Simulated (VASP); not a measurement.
Wanted: the native input for a VASP 6.6.1 run.

```yaml
Task: single point
Functional: PBE
Potentials_or_basis: VASP PAW PBE potentials, release 64 (Ra_sv, Si)
Cutoff: 520 eV
k_mesh: 6 × 6 × 6
Occupations: gaussian, width 0.05 eV
Spin: no spin polarisation
Dipole_correction: no
Further_INCAR_settings: ALGO = Fast; EDIFF = 1e-06; NBANDS = 14
```

The structure of RaSi lies in POSCAR:

```
RaSi
1.0
    0.0000000000      3.5277789397      3.5277789397
    3.5277789397      0.0000000000      3.5277789397
    3.5277789397      3.5277789397      0.0000000000
Ra Si
1 1
Direct
    0.5000000000      0.5000000000      0.5000000000
    0.0000000000      0.0000000000      0.0000000000
```

These files were run (other wordings do the same):

INCAR

```
SYSTEM = RaSi
ALGO     = Fast           ! electronic algorithm
EDIFF    = 1E-6           ! SCF threshold, eV
ENCUT    = 520            ! plane-wave cutoff, eV
GGA      = PE             ! functional
ISIF     = 2              ! what is computed and relaxed
ISMEAR   = 0              ! smearing method
LASPH    = .TRUE.         ! aspherical terms in the spheres
LCHARG   = .FALSE.        ! write CHGCAR
LREAL    = .FALSE.        ! projectors in reciprocal space
LWAVE    = .FALSE.        ! write WAVECAR
NBANDS   = 14             ! bands
NELM     = 100            ! most SCF steps
PREC     = Accurate       ! precision mode
SIGMA    = 0.05           ! smearing width, eV
```

KPOINTS

```
k-points
0
G
  6 6 6
  0 0 0
```

Potentials or basis: VASP PAW PBE potentials, release 64 (Ra_sv, Si).

Run with:

```bash
$ cat potpaw_PBE.64/Ra_sv/POTCAR potpaw_PBE.64/Si/POTCAR > POTCAR
$ mpirun -np 1 vasp_std > vasp.out
```

Results of the run:

The pressure is -0.8 GPa. The band gap on the k mesh is zero (bands 7 and 8 overlap by 1.25 eV).

Caveat: spin-orbit coupling is left out, which moves the levels of the heavy elements.

It took 14 s on 1 thread of Intel(R) Xeon(R) 6975P-C (Granite Rapids) (shared host), peak memory 0.25 GiB.
